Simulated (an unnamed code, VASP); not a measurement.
Cd3Fe: VASP beside the unnamed code

```
CELL_PARAMETERS angstrom
4.31950 0.00000 0.00000
0.00000 4.31950 0.00000
0.00000 0.00000 4.31950
ATOMIC_POSITIONS crystal
Cd 0.00000 0.50000 0.50000
Cd 0.50000 0.00000 0.50000
Cd 0.50000 0.50000 0.00000
Fe 0.00000 0.00000 0.00000
```

Alike in both runs: task relaxation of cell and atoms; functional PBE; k mesh 4 × 4 × 4; occupations gaussian, width 0.1 eV; collinear spin.

```csv
,VASP,unnamed code
version,VASP 6.6.1,unnamed code
potentials or method,"VASP PAW PBE potentials, release 64 (Cd, Fe)","scalar-relativistic, plane waves, PAW"
plane-wave cutoff (eV),600,420
valence electrons in the cell,44,76
```

The unnamed code gave:

| Quantity | Value |
| --- | --- |
| gap on the k mesh at the Fermi level, each at its own relaxed structure (eV) | none |
| net moment per atom (μB) | 0.59 |
| size of the moment on the site where the two differ most (μB) | 2.61 |
| relaxed volume (Å³/atom) | 18.76 |
| relaxed length of the cell vector where the two differ most in proportion (Å) | 4.218 |

Task: Which values does VASP return?

Result: gap on the k mesh at the Fermi level, each at its own relaxed structure (eV): none; net moment per atom (μB): 0.58; size of the moment on the site where the two differ most (μB): 2.56; relaxed volume (Å³/atom): 18.77; relaxed length of the cell vector where the two differ most in proportion (Å): 4.218.

Site moments also hang on the region over which each program counts them. A gap of «none» marks a metal or a gap that the smearing closes. VASP's potentials hold 44 valence electrons a cell and the unnamed code's 76, so a difference there can come from the potentials and not from the codes.

The k mesh is coarse, so the values compare programs but aren't converged.

Run times:

- unnamed code: 25 s of wall time on 1 thread of an Arm Neoverse V1, started by `dft run input.yaml --threads 1 --pin off --max-ram 2560MiB --backend cpu --events-out ev --progress --plain --runs-dir out`.

Each time is that of a single run on a host shared with other jobs, which can slow it. The unnamed code's time covers its whole relaxation, of 4 steps. The unnamed code was a development build.
